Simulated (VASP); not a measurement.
Wanted: the native input for a VASP 6.6.1 run.

```yaml
Task: single point
Functional: LDA
Potentials_or_basis: VASP PAW LDA potentials, release 64 (Na_pv, F)
Cutoff: 600 eV
k_mesh: 8 × 8 × 8
Occupations: gaussian, width 0.02 eV
Spin: no spin polarisation
Dipole_correction: no
Further_INCAR_settings: ALGO = Normal; EDIFF = 1e-06; NBANDS = 14
```

The structure of NaF lies in POSCAR:

```
NaF
1.0
    0.0000000000      2.2511314935      2.2511314935
    2.2511314935      0.0000000000      2.2511314935
    2.2511314935      2.2511314935      0.0000000000
Na F
1 1
Direct
    0.0000000000      0.0000000000      0.0000000000
    0.5000000000      0.5000000000      0.5000000000
```

These files were run (other wordings do the same):

INCAR

```
ALGO = Normal
EDIFF = 1E-6
ENCUT = 600
GGA_COMPAT = F
ISIF = 2
ISMEAR = 0
LASPH = T
LCHARG = F
LREAL = F
LWAVE = F
NBANDS = 14
NELM = 120
PREC = Accurate
SIGMA = 0.02
```

KPOINTS

```
k-points
0
Gamma
  8 8 8
```

Potentials or basis: VASP PAW LDA potentials, release 64 (Na_pv, F).

Command:

```bash
$ cat potpaw_LDA.64/Na_pv/POTCAR potpaw_LDA.64/F/POTCAR > POTCAR
$ mpirun -np 1 vasp_std > vasp.out
```

It gave:

* Pressure: -0.1 GPa
* Band gap on the k mesh: 6.44 eV

It took 11 s on 1 thread of Intel Xeon 8481C, with other jobs on the host, peak memory 0.14 GiB.
